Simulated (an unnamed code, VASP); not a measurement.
**Te in VASP and in the unnamed code**

```
Te
1.0
    -3.12572    3.12572    1.56451
     3.12572   -3.12572    1.56451
     3.12572    3.12572   -1.56451
Te
2
Direct
  0.62500 0.87500 0.75000
  0.37500 0.12500 0.25000
```

Change from the starting cell: volume scaled by 0.95, PAW files.

Alike in both runs: task single point; functional PBE; k mesh 15 × 15 × 15; occupations fermi-dirac, width 0.08 eV; no spin polarisation.

```csv
,VASP,unnamed code
version,VASP 6.6.1,unnamed code
potentials or method,"VASP PAW PBE potentials, release 64 (Te)","PAW with the unnamed code's default frozen-core files, scalar-relativistic"
plane-wave cutoff (eV),520,420
valence electrons in the cell,12,32
```

|  | VASP | unnamed code | unnamed code less VASP |
| --- | --- | --- | --- |
| pressure (GPa) | 2.7 | 2.7 | +0.05 |

VASP's potentials hold 12 valence electrons a cell and the unnamed code's 32, so a difference there can come from the potentials and not from the codes.

Neither program's run includes spin-orbit coupling.

How long it took:

- unnamed code: 24 s of wall time on 1 thread of an Arm Neoverse V1, started by `dft run input.yaml --threads 1 --pin off --max-ram 2048MiB --backend cpu --events-out ev --progress --plain --runs-dir out`.

Each run was timed once on a host shared with other jobs, which can slow it. A time includes anything else that the run computed. The unnamed code was a development build. These times show the scale of the cost.
